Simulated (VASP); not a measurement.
# ZnPtC6N6 (Fm-3m) in VASP: electric field gradients with PBE+U

Aim: the electric field gradients of ZnPtC6N6 with PBE+U.

Everything below comes from runs of VASP 6.6.1. Logs are shortened: lines on timing, memory, paths and dates and some standing lists are left out, and cuts for length are marked.

## (1) The cell of the first run

It takes space group Fm-3m (No. 225, cubic). Conventional cell: a = 10.522 Å, b = 10.522 Å, c = 10.522 Å, α = 90.00°, β = 90.00°, γ = 90.00°. Within 2.8 Å of Zn (site symmetry m-3m) lie 6 N at 2.10 Å. Pt (site symmetry m-3m) has 6 C at 2.00 Å within 2.7 Å. Within 1.6 Å of C (site symmetry 4mm) lie 1 N at 1.16 Å. Within 1.6 Å of N (site symmetry 4mm) lie 1 C at 1.16 Å.

## (2) Electric field gradients, PBE+U

The input, INCAR:

```
SYSTEM = ZnPtC6N6
ALGO = Normal ; EDIFF = 1E-8
ENCUT = 520 ; GGA = PE
ISIF = 2 ; ISMEAR = -1
LASPH = .TRUE. ; LCHARG = .FALSE.
LDAU = .TRUE. ; LDAUJ = 0 0 0 0
LDAUL = -1 2 -1 -1 ; LDAUPRINT = 1
LDAUTYPE = 2 ; LDAUU = 0 3 0 0
LEFG = .TRUE. ; LMAXMIX = 4
LREAL = .FALSE. ; LWAVE = .FALSE.
NBANDS = 51 ; NELM = 150
PREC = Accurate ; SIGMA = 0.05
```

The input, KPOINTS:

```
k-points
0
G
  6 6 6
  0 0 0
```

The input, POSCAR:

```
ZnPtC6N6
1.0
    0.0000000000      5.2610000000      5.2610000000
    5.2610000000      0.0000000000      5.2610000000
    5.2610000000      5.2610000000      0.0000000000
Zn Pt C N
1 1 6 6
Direct
    0.5000000000      0.5000000000      0.5000000000
    0.0000000000      0.0000000000      0.0000000000
    0.1902377818      0.1902377818      0.8097622182
    0.8097622182      0.8097622182      0.1902377818
    0.8097622182      0.1902377818      0.1902377818
    0.1902377818      0.8097622182      0.8097622182
    0.1902377818      0.8097622182      0.1902377818
    0.8097622182      0.1902377818      0.8097622182
    0.3000993168      0.3000993168      0.6999006832
    0.6999006832      0.6999006832      0.3000993168
    0.6999006832      0.3000993168      0.3000993168
    0.3000993168      0.6999006832      0.6999006832
    0.3000993168      0.6999006832      0.3000993168
    0.6999006832      0.3000993168      0.6999006832
```

Potentials or basis: VASP PAW PBE potentials, release 64 (Zn, Pt, C, N).

Command:

```
cat potpaw_PBE.64/Zn/POTCAR potpaw_PBE.64/Pt/POTCAR potpaw_PBE.64/C/POTCAR potpaw_PBE.64/N/POTCAR > POTCAR
mpirun -np 1 vasp_std > vasp.out
```

OUTCAR:

```text
SYSTEM = ZnPtC6N6
   EDIFF = 1E-8
   ENCUT = 520
   GGA = PE
   ISIF = 2
   ISMEAR = -1
   LASPH = .TRUE.
   LREAL = .FALSE.
   NELM = 150
   PREC = Accurate

 ion  position               nearest neighbor table
   1  0.500  0.500  0.500-   9 2.10  10 2.10  11 2.10  12 2.10  13 2.10  14 2.10
   2  0.000  0.000  0.000-   3 2.00   4 2.00   5 2.00   6 2.00   7 2.00   8 2.00
   3  0.190  0.190  0.810-   9 1.16   2 2.00
   4  0.810  0.810  0.190-  10 1.16   2 2.00
   5  0.810  0.190  0.190-  11 1.16   2 2.00
   6  0.190  0.810  0.810-  12 1.16   2 2.00
   7  0.190  0.810  0.190-  13 1.16   2 2.00
   8  0.810  0.190  0.810-  14 1.16   2 2.00
   9  0.300  0.300  0.700-   3 1.16   1 2.10
  10  0.700  0.700  0.300-   4 1.16   1 2.10
  11  0.700  0.300  0.300-   5 1.16   1 2.10
  12  0.300  0.700  0.700-   6 1.16   1 2.10
  13  0.300  0.700  0.300-   7 1.16   1 2.10
  14  0.700  0.300  0.700-   8 1.16   1 2.10

  LATTYP: Found a face centered cubic cell.
 ALAT       =    10.5220000000

  Lattice vectors:

 A1 = (   0.0000000000,   5.2610000000,   5.2610000000)
 A2 = (   5.2610000000,   0.0000000000,   5.2610000000)
 A3 = (   5.2610000000,   5.2610000000,   0.0000000000)

Analysis of symmetry for initial positions (statically):
=====================================================================
 Subroutine PRICEL returns:
 Original cell was already a primitive cell.

 Routine SETGRP: Setting up the symmetry group for a
 face centered cubic supercell.

 Subroutine GETGRP returns: Found 48 space group operations
 (whereof 48 operations were pure point group operations)
 out of a pool of 48 trial point group operations.

The static configuration has the point symmetry O_h .

Analysis of symmetry for dynamics (positions and initial velocities):
=====================================================================
 Subroutine PRICEL returns:
 Original cell was already a primitive cell.

 Routine SETGRP: Setting up the symmetry group for a
 face centered cubic supercell.

 Subroutine GETGRP returns: Found 48 space group operations
 (whereof 48 operations were pure point group operations)
 out of a pool of 48 trial point group operations.

The dynamic configuration has the point symmetry O_h .

 Subroutine INISYM returns: Found 48 space group operations
 (whereof 48 operations are pure point group operations),
[... 1072 lines left out ...]
      5.26100      5.26100      5.26100        -0.000000     -0.000000     -0.000000
      0.00000      0.00000      0.00000        -0.000000     -0.000000     -0.000000
      5.26100      5.26100      2.00168        -0.000000     -0.000000     -0.640232
      5.26100      5.26100      8.52032        -0.000000     -0.000000      0.640232
      2.00168      5.26100      5.26100        -0.640232     -0.000000     -0.000000
      8.52032      5.26100      5.26100         0.640232     -0.000000     -0.000000
      5.26100      2.00168      5.26100        -0.000000     -0.640232     -0.000000
      5.26100      8.52032      5.26100        -0.000000      0.640232     -0.000000
      5.26100      5.26100      3.15765        -0.000000     -0.000000      0.402160
      5.26100      5.26100      7.36435        -0.000000     -0.000000     -0.402160
      3.15765      5.26100      5.26100         0.402160     -0.000000     -0.000000
      7.36435      5.26100      5.26100        -0.402160     -0.000000     -0.000000
      5.26100      3.15765      5.26100        -0.000000      0.402160     -0.000000
      5.26100      7.36435      5.26100        -0.000000     -0.402160     -0.000000
 -----------------------------------------------------------------------------------
    total drift:                               -0.000000     -0.000000      0.000000

  FREE ENERGIE OF THE ION-ELECTRON SYSTEM (eV)
  ---------------------------------------------------
  free  energy   TOTEN  =      -105.9840204727 eV

  energy  without entropy=     -105.9840204726  energy(sigma->0) =     -105.98402047

 Electric field gradients (V/A^2)
---------------------------------------------------------------------
 ion       V_xx      V_yy      V_zz      V_xy      V_xz      V_yz
---------------------------------------------------------------------
   1      -0.000    -0.000    -0.000     0.004     0.004     0.004
   2       0.000    -0.000     0.000     0.000     0.000     0.000
   3      25.542    25.542   -51.085    -0.000     0.000     0.000
   4      25.542    25.542   -51.085    -0.000     0.000     0.000
   5     -51.085    25.542    25.542     0.000     0.000    -0.000
   6     -51.085    25.542    25.542     0.000     0.000    -0.000
   7      25.542   -51.085    25.542     0.000    -0.000     0.000
   8      25.542   -51.085    25.542     0.000    -0.000     0.000
   9      35.150    35.150   -70.300    -0.000     0.000     0.000
  10      35.150    35.150   -70.300    -0.000     0.000     0.000
  11     -70.300    35.150    35.150     0.000     0.000    -0.000
  12     -70.300    35.150    35.150     0.000     0.000    -0.000
  13      35.150   -70.300    35.150     0.000    -0.000     0.000
  14      35.150   -70.300    35.150     0.000    -0.000     0.000
---------------------------------------------------------------------

 Electric field gradients after diagonalization (V/A^2)
 (convention: |V_zz| > |V_xx| > |V_yy|)
----------------------------------------------------------------------
 ion       V_xx      V_yy      V_zz     asymmetry (V_yy - V_xx)/ V_zz
----------------------------------------------------------------------
   1      -0.004    -0.004     0.008       0.000
   2      -0.000    -0.000     0.000       0.000
   3      25.543    25.542   -51.085       0.000
   4      25.543    25.542   -51.085       0.000
   5      25.543    25.542   -51.085       0.000
   6      25.543    25.542   -51.085       0.000
   7      25.543    25.542   -51.085       0.000
   8      25.543    25.542   -51.085       0.000
   9      35.150    35.150   -70.300       0.000
  10      35.150    35.150   -70.300       0.000
  11      35.150    35.150   -70.300       0.000
  12      35.150    35.150   -70.300       0.000
  13      35.150    35.150   -70.300       0.000
  14      35.150    35.150   -70.300       0.000
----------------------------------------------------------------------

           NMR quadrupolar parameters

 Cq : quadrupolar parameter    Cq=e*Q*V_zz/h
 eta: asymmetry parameters     (V_yy - V_xx)/ V_zz
 Q  : nuclear electric quadrupole moment in mb (millibarn)
----------------------------------------------------------------------
 ion       Cq(MHz)       eta       Q (mb)
----------------------------------------------------------------------
   1       0.000       0.000       1.000
   2       0.000       0.000       1.000
   3      -0.124       0.000       1.000
   4      -0.124       0.000       1.000
   5      -0.124       0.000       1.000
   6      -0.124       0.000       1.000
   7      -0.124       0.000       1.000
   8      -0.124       0.000       1.000
   9      -0.170       0.000       1.000
  10      -0.170       0.000       1.000
  11      -0.170       0.000       1.000
  12      -0.170       0.000       1.000
  13      -0.170       0.000       1.000
  14      -0.170       0.000       1.000
----------------------------------------------------------------------
```

OSZICAR:

```text
N       E                     dE             d eps       ncg     rms          rms(c)
DAV:   1     0.589521681299E+03    0.58952E+03   -0.34314E+04  1632   0.134E+03
DAV:   2    -0.395681033817E+02   -0.62909E+03   -0.60015E+03  1994   0.325E+02
DAV:   3    -0.119014090348E+03   -0.79446E+02   -0.78512E+02  1951   0.127E+02
[... 11 lines left out ...]
DAV:  15    -0.105984022572E+03    0.28277E-04   -0.10930E-05  1989   0.185E-02    0.374E-03
DAV:  16    -0.105984020460E+03    0.21125E-05   -0.22073E-06  2112   0.154E-02    0.223E-03
DAV:  17    -0.105984020445E+03    0.14294E-07   -0.35795E-07  2098   0.101E-02    0.666E-04
DAV:  18    -0.105984020467E+03   -0.21449E-07   -0.80832E-08  2192   0.286E-03    0.218E-04
DAV:  19    -0.105984020473E+03   -0.60090E-08   -0.13392E-08  1365   0.687E-04
   1 F= -.10598402E+03 E0= -.10598402E+03  d E =-.968336E-10
```

Run time: 14 min. Hardware: 1 thread of Intel Xeon (Emerald Rapids), shared host; peak memory 0.58 GiB.

Results:

* Free energy: -105.9840 eV
* Pressure: 2.1 GPa
* Largest force: 0.640 eV/Å
* Band gap on the k mesh: 4.93 eV (least direct gap 5.09 eV)
* Largest electric field gradient by atom: Zn +0.0; Pt -0.0; C -51.1; N -70.3 V/Å²

Forces in eV/Å, atoms in the order of the input:
```
Zn   0.000  0.000  0.000
Pt   0.000  0.000  0.000
C    0.000  0.000 -0.640
C    0.000  0.000  0.640
C   -0.640  0.000  0.000
C    0.640  0.000  0.000
C    0.000 -0.640  0.000
C    0.000  0.640  0.000
N    0.000  0.000  0.402
N    0.000  0.000 -0.402
N    0.402  0.000  0.000
N   -0.402  0.000  0.000
N    0.000  0.402  0.000
N    0.000 -0.402  0.000
```

Electric field gradients, principal values (V/Å²):
```
atom   least  middle  greatest (by size)
1 Zn  -0.004  -0.004               0.008
2 Pt   0.000   0.000               0.000
 3 C  25.542  25.543             -51.085
 4 C  25.542  25.543             -51.085
 5 C  25.542  25.543             -51.085
 6 C  25.542  25.543             -51.085
 7 C  25.542  25.543             -51.085
 8 C  25.542  25.543             -51.085
 9 N  35.150  35.150             -70.300
10 N  35.150  35.150             -70.300
11 N  35.150  35.150             -70.300
12 N  35.150  35.150             -70.300
13 N  35.150  35.150             -70.300
14 N  35.150  35.150             -70.300
```

Eigenvalues of the final occupation matrices:
```
    site  spin  trace               eigenvalues
site 2 d     1   4.10  0.69 0.69 0.91 0.91 0.91
site 2 d     2   4.10  0.69 0.69 0.91 0.91 0.91
```

Caveat: without QUAD_EFG the Cq values of the log hold for a quadrupole moment of 1 mb, not for the nuclei; spin-orbit coupling is left out, which moves the levels of the heavy elements.
